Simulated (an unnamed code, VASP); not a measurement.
Two plane-wave programs on Ca

```
CELL_PARAMETERS angstrom
0.00000 2.67145 2.67145
2.67145 0.00000 2.67145
2.67145 2.67145 0.00000
ATOMIC_POSITIONS crystal
Ca 0.00000 0.00000 0.00000
```

Alike in both runs: task single point; functional LDA; k mesh 10 × 10 × 10; no spin polarisation.

|  | VASP | unnamed code |
| --- | --- | --- |
| version | VASP 6.6.1 | unnamed code |
| potentials or method | VASP PAW LDA potentials, release 64 (Ca_sv), cutoff 520 eV | plane waves (420 eV) with PAW, scalar-relativistic |
| occupations | methfessel-paxton of order 1, width 1 eV | cold, width 1 eV |
| valence electrons in the cell | 10 | 10 |

The unnamed code gave:

- pressure (GPa): 0.2

Task: Estimate VASP's values.

Result: Pressure (GPa): 0.0.

LDA's correlation is that of Perdew and Zunger in VASP and of Perdew and Wang (1992) in the unnamed code.

How long it took:

|  | VASP | unnamed code |
| --- | --- | --- |
| wall time | not given | 0.31 s |
| run on | 1 core | 2 threads |
| processor | Intel Xeon Platinum 8259CL (Skylake/Cascade Lake) | Intel Xeon 6975P-C (Granite Rapids) |
| launch command | `mpirun -np 1 vasp_std > vasp.out` | `dft run input.yaml --threads 2 --pin off --max-ram 5120MiB --backend cpu --events-out ev --progress --plain --runs-dir out` |

Each run was timed once on a shared host, so it is rough. A time includes anything else that the run computed. The unnamed code was a development build.
